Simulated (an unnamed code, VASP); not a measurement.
# One calculation of Sb, two programs

```
Sb
1.0
     2.10759    1.21682    3.74400
    -2.10759    1.21682    3.74400
     0.00000   -2.43363    3.74400
Sb
2
Cartesian
  0.0000 0.0000 2.6242
  0.0000 0.0000 8.6078
```

Change from the starting cell: equal xx and yy strain of -2 %.

Alike in both runs: task single point; functional LDA; k mesh 12 × 12 × 12; occupations fermi-dirac, width 0.03 eV; no spin polarisation.

```csv
,VASP,unnamed code
version,VASP 6.6.1,unnamed code
potentials or method,"VASP PAW LDA potentials, release 64 (Sb), cutoff 520 eV","all-electron LAPW, scalar-relativistic"
```

The unnamed code gave:

* pressure (GPa): 1.9
* traceless stress, the component that is largest in VASP (GPa): -1.15
* rms of the force components (eV/Å): 0.151

**Question.** Which values does VASP return?

**Answer.** Pressure (GPa): 2.2; traceless stress, the component that is largest in VASP (GPa): -1.24; rms of the force components (eV/Å): 0.199.

LDA's correlation is that of Perdew and Zunger in VASP and of Perdew and Wang (1992) in the unnamed code. Atom by atom the forces differ by 0.048 eV/Å (rms over components). The unnamed code ran all-electron here, and VASP with PAW potentials.

Spin-orbit coupling is off throughout.

Time and hardware:

- unnamed code: 70 s of wall time on 1 thread of an Arm Neoverse V1, started by `dft run input.yaml --threads 1 --pin off --max-ram 3072MiB --backend cpu --events-out ev --progress --plain --runs-dir out`.

Each time is that of a single run on a host shared with other jobs, which can slow it. A run may also have computed things that aren't shown. The unnamed code was a development build. These times show the scale of the cost.
